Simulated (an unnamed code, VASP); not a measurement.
# Te2Mo in VASP and in the unnamed code

The input INCAR:

```
PREC = Accurate
ENCUT = 520
EDIFF = 1E-6
ISMEAR = 0
SIGMA = 0.05
LREAL = False
LASPH = True
NELM = 60
ALGO = Normal
ISIF = 2
LWAVE = False
LCHARG = True
LDIPOL = True
IDIPOL = 3
DIPOL = 0.5 0.5 0.416
GGA = PE
IVDW = 12
LELF = True
LVHAR = True
LVACPOTAV = True
NBANDS = 35
```

File KPOINTS:

```
Automatic mesh
0
Gamma
  9 9 1
```

File POSCAR:

```
Te2Mo
1.0
    3.5038818256      0.0000000000      0.0000000000
   -1.7519409128      3.0344506729      0.0000000000
    0.0000000000      0.0000000000     24.7677191314
Te Mo
4 2
Direct
    0.3333333333      0.6666666667      0.1816881069
    0.3333333333      0.6666666667      0.3284056769
    0.6666666667      0.6666666667      0.5032300108
    0.6666666667      0.6666666667      0.6499475808
    0.6666666667      0.3333333333      0.2550468919
    0.3333333333      1.0000000000      0.5765887958
```

Input for the unnamed code:

```yaml
crystal:
  lattice:
    - [3.5038818256, 0.0, 0.0]
    - [-1.7519409128, 3.0344506729, 0.0]
    - [0.0, 0.0, 24.7677191314]
  atoms:
    - { symbol: Te, position: [0.3333333333, 0.6666666667, 0.1816881069] }
    - { symbol: Mo, position: [0.6666666667, 0.3333333333, 0.2550468919] }
    - { symbol: Te, position: [0.3333333333, 0.6666666667, 0.3284056769] }
    - { symbol: Te, position: [0.6666666667, 0.6666666667, 0.5032300108] }
    - { symbol: Mo, position: [0.3333333333, 1.0, 0.5765887958] }
    - { symbol: Te, position: [0.6666666667, 0.6666666667, 0.6499475808] }
basis:
  ecutwfc: 420
kpoints:
  mp_grid: { grid: [9, 9, 1] }
hamiltonian:
  xc: pbe
  pseudopotentials: { kind: paw, paw: { folder: soft_1 } }
  dispersion: d3bj
scf:
  occupations: { method: gaussian, width: 0.05 }
output:
  forces: true
  eigenvalues: true
efield:
  axis: 3
  dipole_correction: true
  ramp_width: 0.04
```

Alike in both runs: task single point; functional PBE; dispersion D3(BJ); k mesh 9 × 9 × 1; occupations gaussian, width 0.05 eV; no spin polarisation.

```csv
,VASP,unnamed code
version,VASP 6.6.1,unnamed code
potentials or method,"VASP PAW PBE potentials, release 64 (Te, Mo_sv)","scalar-relativistic, plane waves, PAW"
plane-wave cutoff (eV),520,420
valence electrons in the cell,52,92
```

The unnamed code gave:

```
gap on the k mesh at the Fermi level (eV) : 1.18
least direct gap on the mesh (eV)         : 1.18
rms of the force components (eV/Å)        : 0.034
```

Q: Estimate VASP's values.

A: gap on the k mesh at the Fermi level (eV): 1.18; least direct gap on the mesh (eV): 1.18; rms of the force components (eV/Å): 0.038.

VASP's potentials hold 52 valence electrons a cell and the unnamed code's 92, so a difference there can come from the potentials and not from the codes.

Spin-orbit coupling is off throughout.

Time and hardware:

- unnamed code: 75 s of wall time on 2 threads of an Arm Neoverse N1, started by `dft run input.yaml --threads 2 --pin off --max-ram 6144MiB --backend cpu --events-out ev --progress --plain --runs-dir out`.

Each run was timed once on a shared host, so it is rough. A run may also have computed things that aren't shown. The unnamed code was a development build.
